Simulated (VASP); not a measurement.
# AlGaN2 (P-4m2) in VASP: notebook

Runs on AlGaN2. Level: r2SCAN. Tasks: single point.

Everything below comes from runs of VASP 6.6.1. Logs are shortened: lines on timing, memory, paths and dates and some standing lists are left out, and cuts for length are marked.

## 1. The cell of the first run

It takes space group P-4m2 (No. 115, tetragonal). The conventional cell has a = 3.060 Å, b = 3.060 Å, c = 4.422 Å, α = 90.00°, β = 90.00°, γ = 90.00°. Al (site symmetry -4m2) has 4 N at 1.86 Å within 2.5 Å. Ga (site symmetry -4m2) has 4 N at 1.92 Å within 2.5 Å. N (site symmetry 2mm) has 2 Al at 1.86 Å and 2 Ga at 1.92 Å within 2.5 Å.

## 2. Single point, r2SCAN (strain -0.025 along x and y, +0.000 along z)

The input, POSCAR:

```
AlGaN2
1.0
    3.0600632595      0.0000000000      0.0000000000
    0.0000000000      3.0600632595      0.0000000000
    0.0000000000      0.0000000000      4.4223567276
Al Ga N
1 1 2
Direct
    0.5000000000      0.5000000000      0.5000000000
    0.0000000000      0.0000000000      0.0000000000
    0.5000000000      0.0000000000      0.7390831705
    0.0000000000      0.5000000000      0.2609168295
```

The input, INCAR.step1:

```
PREC = Accurate
ENCUT = 520
ISMEAR = 0
SIGMA = 0.05
LREAL = False
LASPH = True
NELM = 100
NBANDS = 21
GGA = PE
ALGO = Normal
EDIFF = 1E-4
LWAVE = True
LCHARG = False
```

The input, INCAR.step2:

```
PREC = Accurate
ENCUT = 520
EDIFF = 1E-6
ISMEAR = 0
SIGMA = 0.05
LREAL = False
LASPH = True
NELM = 100
ALGO = Normal
ISIF = 2
LWAVE = False
LCHARG = False
METAGGA = R2SCAN
LMIXTAU = True
NBANDS = 21
ISTART = 1
```

The input, KPOINTS:

```
regular mesh
0
Gamma
  8 8 6
```

Potentials or basis: VASP PAW PBE potentials, release 64 (Al, Ga_d, N).

On the command line:

```console
$ cat potpaw_PBE.64/Al/POTCAR potpaw_PBE.64/Ga_d/POTCAR potpaw_PBE.64/N/POTCAR > POTCAR
$ cp INCAR.step1 INCAR
$ mpirun -np 1 vasp_std > vasp.out
$ cp INCAR.step2 INCAR
$ mpirun -np 1 vasp_std > vasp.out
```

OUTCAR:

```text
PREC = Accurate
   ENCUT = 520
   EDIFF = 1E-6
   ISMEAR = 0
   LREAL = False
   LASPH = True
   NELM = 100
   ISIF = 2
   METAGGA = R2SCAN
   ISTART = 1

 ion  position               nearest neighbor table
   1  0.500  0.500  0.500-   3 1.86   4 1.86   3 1.86   4 1.86   2 3.09   2 3.09   2 3.09   2 3.09
                             2 3.09   2 3.09   2 3.09   2 3.09
   2  0.000  0.000  0.000-   3 1.92   4 1.92   4 1.92   3 1.92   1 3.09   1 3.09   1 3.09   1 3.09
                             1 3.09   1 3.09   1 3.09   1 3.09
   3  0.500  0.000  0.739-   1 1.86   1 1.86   2 1.92   2 1.92
   4  0.000  0.500  0.261-   1 1.86   1 1.86   2 1.92   2 1.92

  LATTYP: Found a simple tetragonal cell.
 ALAT       =     3.0600632595
 C/A-ratio  =     1.4451847405

  Lattice vectors:

 A1 = (   3.0600632595,   0.0000000000,   0.0000000000)
 A2 = (   0.0000000000,   3.0600632595,   0.0000000000)
 A3 = (   0.0000000000,   0.0000000000,   4.4223567276)

Analysis of symmetry for initial positions (statically):
=====================================================================
 Subroutine PRICEL returns:
 Original cell was already a primitive cell.

 Routine SETGRP: Setting up the symmetry group for a
 simple tetragonal supercell.

 Subroutine GETGRP returns: Found  8 space group operations
 (whereof  8 operations were pure point group operations)
 out of a pool of 16 trial point group operations.

The static configuration has the point symmetry D_2d.

Analysis of symmetry for dynamics (positions and initial velocities):
=====================================================================
 Subroutine PRICEL returns:
 Original cell was already a primitive cell.

 Routine SETGRP: Setting up the symmetry group for a
 simple tetragonal supercell.

 Subroutine GETGRP returns: Found  8 space group operations
 (whereof  8 operations were pure point group operations)
 out of a pool of 16 trial point group operations.

The dynamic configuration has the point symmetry D_2d.

 Subroutine INISYM returns: Found  8 space group operations
 (whereof  8 operations are pure point group operations),
 and found     1 'primitive' translations

----------------------------------------------------------------------------------------

                                     Primitive cell

  volume of cell :      41.4109

  direct lattice vectors                    reciprocal lattice vectors
     3.060063260  0.000000000  0.000000000     0.326790630  0.000000000  0.000000000
     0.000000000  3.060063260  0.000000000     0.000000000  0.326790630  0.000000000
     0.000000000  0.000000000  4.422356728     0.000000000  0.000000000  0.226123776

  length of vectors
     3.060063260  3.060063260  4.422356728     0.326790630  0.326790630  0.226123776

  position of ions in fractional coordinates (direct lattice)
     0.500000000  0.500000000  0.500000000
     0.000000000  0.000000000  0.000000000
     0.500000000  0.000000000  0.739083171
     0.000000000  0.500000000  0.260916829

  ion indices of the primitive-cell ions
   primitive index   ion index
                 1           1
                 2           2
                 3           3
                 4           4

----------------------------------------------------------------------------------------

 KPOINTS: regular mesh

Automatic generation of k-mesh.
 Grid dimensions read from file:
 generate k-points for:    8    8    6

 Generating k-lattice:

  Cartesian coordinates                     Fractional coordinates (reciprocal lattice)
     0.040848829  0.000000000  0.000000000     0.125000000  0.000000000  0.000000000
     0.000000000  0.040848829  0.000000000     0.000000000  0.125000000  0.000000000
     0.000000000  0.000000000  0.037687296     0.000000000  0.000000000  0.166666667

  Length of vectors
     0.040848829  0.040848829  0.037687296

  Shift w.r.t. Gamma in fractional coordinates (k-lattice)
     0.000000000  0.000000000  0.000000000

 Subroutine IBZKPT returns following result:
 ===========================================

 Found     60 irreducible k-points:

 Following reciprocal coordinates:
            Coordinates               Weight
  0.000000  0.000000  0.000000      1.000000
  0.125000  0.000000  0.000000      4.000000
  0.250000  0.000000  0.000000      4.000000
  0.375000  0.000000  0.000000      4.000000
  0.500000  0.000000  0.000000      2.000000
  0.125000  0.125000  0.000000      4.000000
[... 16 lines left out ...]
  0.375000  0.125000  0.166667     16.000000
  0.500000  0.125000  0.166667      8.000000
 [... further k-points ...]
   k-points           NKPTS =     60   k-points in BZ     NKDIM =     60   number of bands    NBANDS=     21
   number of dos      NEDOS =    301   number of ions     NIONS =      4
   total plane-waves  NPLWV =  20736
   dimension x,y,z NGX =    24 NGY =   24 NGZ =   36
   dimension x,y,z NGXF=    48 NGYF=   48 NGZF=   72
   ions per type =               1   1   2
   NGX,Y,Z   is equivalent  to a cutoff of  13.04, 13.04, 13.53 a.u.
   NGXF,Y,Z  is equivalent  to a cutoff of  26.08, 26.08, 27.07 a.u.
 SYSTEM =  unknown system
   PREC   = accura    normal or accurate (medium, high low for compatibility)
   ISTART =      1    job   : 0-new  1-cont  2-samecut
   ICHARG =      0    charge: 1-file 2-atom 10-const
   ISPIN  =      1    spin polarized calculation?
   LNONCOLLINEAR =      F non collinear calculations
   LSORBIT =      F    spin-orbit coupling
   LASPH  =      T    aspherical Exc in radial PAW
   ENCUT  =  520.0 eV  38.22 Ry    6.18 a.u.   5.69  5.69  8.22*2*pi/ulx,y,z
   NELM   =    100;   NELMIN=  2; NELMDL=  0     # of ELM steps
   EDIFF  = 0.1E-05   stopping-criterion for ELM
   LREAL  =      F    real-space projection
   EDIFFG = 0.1E-04   stopping-criterion for IOM
   NSW    =      0    number of steps for IOM
   IBRION =     -1    ionic relax: 0-MD 1-quasi-New 2-CG
   NFREE  =      0    steps in history (QN), initial steepest desc. (CG)
   ISIF   =      2    stress and relaxation
   ISYM   =      2    0-nonsym 1-usesym 2-fastsym
   POTIM  = 0.5000    time-step for ionic-motion
   TEBEG  =    0.0;   TEEND  =   0.0 temperature during run
   PSTRESS=    0.0 pullay stress
   NELECT =      26.0000    total number of electrons
   NUPDOWN=      -1.0000    fix difference up-down
   EMIN   =  10.00;   EMAX   =-10.00  energy-range for DOS
   EFERMI =   0.00;   METHOD = LEGACY
   ISMEAR =     0;   SIGMA  =   0.05  broadening in eV -4-tet -1-fermi 0-gaus
   EFERMI_NEDOS =   21; number of points for ismear=-14 and -15
   IALGO  =     38    algorithm
   IMIX   =      4    mixing-type and parameters
     AMIX     =   0.40;   BMIX     =  1.00
     AMIX_MAG =   1.60;   BMIX_MAG =  1.00
  volume/ion in A,a.u.               =      10.35        69.86
  Fermi-wavevector in a.u.,A,eV,Ry     =   1.401827  2.649069 26.737066  1.965119
  Thomas-Fermi vector in A             =   2.524650
   LORBIT       =      0    0 simple, 1 ext, 2 COOP (PROOUT), +10 PAW based schemes
   METAGGA = R2SCAN    functional components
   LHFCALC =     F    Hartree Fock is set to
   AEXX    =    0.0000 exact exchange contribution
   IVDW    =     0    specifies the selected vdW correction
   LEPSILON=     F    determine dielectric tensor
   LRPA    =     F    only Hartree local field effects (RPA)
 non-spin polarized calculation
 Gauss-broadening in eV      SIGMA  =   0.05
  energy-cutoff  :      520.00
  volume of cell :       41.41
 maximum number of plane-waves:      1136
 NGX is ok and might be reduce to    24

 number of electron      26.0000012 magnetization

 Free energy of the ion-electron system (eV)
  ---------------------------------------------------
  ext. energy  EPLUGINS =         0.00000000
  ---------------------------------------------------
  free energy    TOTEN  =       -40.98512835 eV

  energy without entropy =      -40.98512835  energy(sigma->0) =      -40.98512835

 E-fermi :   6.2501     XC(G=0): -12.3462

 val. band max:        5.9676374610   @ k =   0.0000   0.0000   0.0000
 cond. band min:       9.6995506583   @ k =   0.0000   0.0000   0.0000
 fundamental gap:      3.7319131973
 Fermi energy:         6.2500794613

 k-point     1 :       0.0000    0.0000    0.0000
  band No.  band energies     occupation
      1     -10.7519      2.00000
      2      -8.9663      2.00000
      3      -7.3817      2.00000
      4      -7.3817      2.00000
      5      -7.3094      2.00000
      6      -7.1256      2.00000
[... 13 lines left out ...]
     20      20.0004      0.00000
     21      22.7454      0.00000

 k-point     2 :       0.1250    0.0000    0.0000
  band No.  band energies     occupation
      1     -10.6057      2.00000
      2      -8.9670      2.00000
      3      -7.3987      2.00000
      4      -7.3783      2.00000
      5      -7.2801      2.00000
      6      -7.1395      2.00000
[... 13 lines left out ...]
     20      19.7902      0.00000
     21      22.1907      0.00000

 k-point     3 :       0.2500    0.0000    0.0000
  band No.  band energies     occupation
      1     -10.2098      2.00000
      2      -8.9867      2.00000
      3      -7.3951      2.00000
      4      -7.3699      2.00000
      5      -7.1956      2.00000
      6      -7.1728      2.00000
[... 13 lines left out ...]
     20      19.2097      0.00000
     21      20.9631      0.00000
[... 457 lines left out ...]
 k-point    23 :       0.3750    0.1250    0.1667
  band No.  band energies     occupation
      1      -9.5646      2.00000
      2      -9.0533      2.00000
      3      -7.3730      2.00000
      4      -7.2858      2.00000
      5      -7.2319      2.00000
      6      -6.9493      2.00000
[... 13 lines left out ...]
     20      19.3163      0.00000
     21      19.8072      0.00000

 k-point    24 :       0.5000    0.1250    0.1667
  band No.  band energies     occupation
      1      -9.2986      2.00000
      2      -9.1476      2.00000
      3      -7.3641      2.00000
      4      -7.2626      2.00000
      5      -7.2478      2.00000
      6      -6.6786      2.00000
[... 13 lines left out ...]
     20      19.3960      0.00000
     21      19.5848      0.00000

 [... further k-points ...]

------------------------ aborting loop because EDIFF is reached ----------------------------------------

  FORCE on cell =-STRESS in cart. coord.  units (eV):
  Direction    XX          YY          ZZ          XY          YZ          ZX
  --------------------------------------------------------------------------------------
  -------------------------------------------------------------------------------------
  Total        3.4051514      3.4051514      2.4433210      0.0000000      0.0000000      0.0000000
  in kB      131.7444786    131.7444786     94.5314958      0.0000000      0.0000000      0.0000000
  external PRESSURE =     119.3401510 kB  Pullay stress =       0.0000000 kB

 VOLUME and BASIS-vectors are now :
 -----------------------------------------------------------------------------
  energy-cutoff  :      520.00
  volume of cell :       41.41
      direct lattice vectors                 reciprocal lattice vectors
     3.060063260  0.000000000  0.000000000     0.326790630  0.000000000  0.000000000
     0.000000000  3.060063260  0.000000000     0.000000000  0.326790630  0.000000000
     0.000000000  0.000000000  4.422356728     0.000000000  0.000000000  0.226123776

 POSITION                                       TOTAL-FORCE (eV/Angst)
 -----------------------------------------------------------------------------------
      1.53003      1.53003      2.21118        -0.000000      0.000000      0.000000
      0.00000      0.00000      0.00000         0.000000     -0.000000      0.000000
      1.53003      0.00000      3.26849        -0.000000     -0.000000     -0.063603
      0.00000      1.53003      1.15387        -0.000000     -0.000000      0.063603
 -----------------------------------------------------------------------------------
    total drift:                                0.000000      0.000000      0.000000

  FREE ENERGIE OF THE ION-ELECTRON SYSTEM (eV)
  ---------------------------------------------------
  free  energy   TOTEN  =       -40.9851283482 eV

  energy  without entropy=      -40.9851283482  energy(sigma->0) =      -40.98512835
```

Run time: 1.9 min. Hardware: 1 thread of Intel Xeon 8481C, shared host; peak memory 0.2 GiB.

What came out:

```yaml
Free_energy: -40.9851 eV
Pressure: 11.9 GPa
Largest_force: 0.064 eV/Å
Band_gap_on_the_k_mesh: 3.73 eV
```

Forces in eV/Å, atoms in the order of the input:
```
Al   0.000  0.000  0.000
Ga   0.000  0.000  0.000
N    0.000  0.000 -0.064
N    0.000  0.000  0.064
```

Caveat: the cell differs from its parent crystal (strain -0.025 along x and y, +0.000 along z); the cell stands under pressure; the PAW data sets were made with another functional, which shifts forces and pressure a little.

## 3. Single point, r2SCAN (strain +0.000 along x and y, -0.025 along z)

The input, POSCAR:

```
AlGaN2
1.0
    3.1385264200      0.0000000000      0.0000000000
    0.0000000000      3.1385264200      0.0000000000
    0.0000000000      0.0000000000      4.3117978094
Al Ga N
1 1 2
Direct
    0.5000000000      0.5000000000      0.5000000000
    0.0000000000      0.0000000000      0.0000000000
    0.5000000000      0.0000000000      0.7390831705
    0.0000000000      0.5000000000      0.2609168295
```

The input, INCAR.step1:

```
SYSTEM = AlGaN2
PREC = Accurate
ENCUT = 520
ISMEAR = 0
SIGMA = 0.05
LREAL = .False.
LASPH = .True.
NELM = 100
NBANDS = 21
GGA = PE
ALGO = Normal
EDIFF = 1E-4
LWAVE = .True.
LCHARG = .False.
```

The input, INCAR.step2:

```
SYSTEM = AlGaN2
PREC = Accurate
ENCUT = 520
EDIFF = 1E-7
ISMEAR = 0
SIGMA = 0.05
LREAL = .False.
LASPH = .True.
NELM = 100
ALGO = Normal
ISIF = 2
LWAVE = .False.
LCHARG = .False.
METAGGA = R2SCAN
LMIXTAU = .True.
NBANDS = 21
ISTART = 1
```

The input, KPOINTS:

```
regular mesh
0
Gamma
  8 8 6
  0 0 0
```

Potentials or basis: VASP PAW PBE potentials, release 64 (Al, Ga_d, N).

On the command line:

```console
$ cat potpaw_PBE.64/Al/POTCAR potpaw_PBE.64/Ga_d/POTCAR potpaw_PBE.64/N/POTCAR > POTCAR
$ cp INCAR.step1 INCAR
$ mpirun -np 1 vasp_std > vasp.out
$ cp INCAR.step2 INCAR
$ mpirun -np 1 vasp_std > vasp.out
```

It took 2.2 min on 1 thread of Intel Xeon 8481C, shared host; peak memory 0.19 GiB.

Results (log left out):

```
Free energy            : -41.0452 eV
Pressure               : 5.7 GPa
Largest force          : 0.144 eV/Å
Band gap on the k mesh : 3.60 eV
```

Forces on the atoms (eV/Å):
```
Al   0.000  0.000  0.000
Ga   0.000  0.000  0.000
N    0.000  0.000 -0.144
N    0.000  0.000  0.144
```

Stress tensor (GPa, compression positive):
```
4.65 0.00 0.00
0.00 4.65 0.00
0.00 0.00 7.88
```

Levels at points of the mesh, in eV from the valence-band top:
```tsv
k point	band 10	band 11	band 12	band 13	band 14	band 15	band 16	band 17
(0.00, 0.00, 0.00)	-2.56	-0.13	0.00	0.00	3.60	4.06	8.28	12.36
(0.50, 0.00, 0.00)	-2.93	-2.80	-1.14	-0.78	7.91	8.02	8.68	9.26
(0.50, 0.50, 0.00)	-2.31	-2.28	-2.28	-2.26	3.94	3.94	7.38	9.82
(0.00, 0.00, 0.50)	-1.74	-1.74	-1.06	-1.06	6.02	6.23	8.90	10.11
(0.50, 0.00, 0.50)	-1.12	-0.83	-0.63	-0.47	6.07	7.52	10.20	10.48
(0.50, 0.50, 0.50)	-4.12	-3.40	-3.31	-3.31	7.05	7.05	10.01	11.82
```

Caveat: the cell differs from its parent crystal (strain +0.000 along x and y, -0.025 along z); the cell stands under pressure; the PAW data sets were made with another functional, which shifts forces and pressure a little.

[end of part 1 of 3]
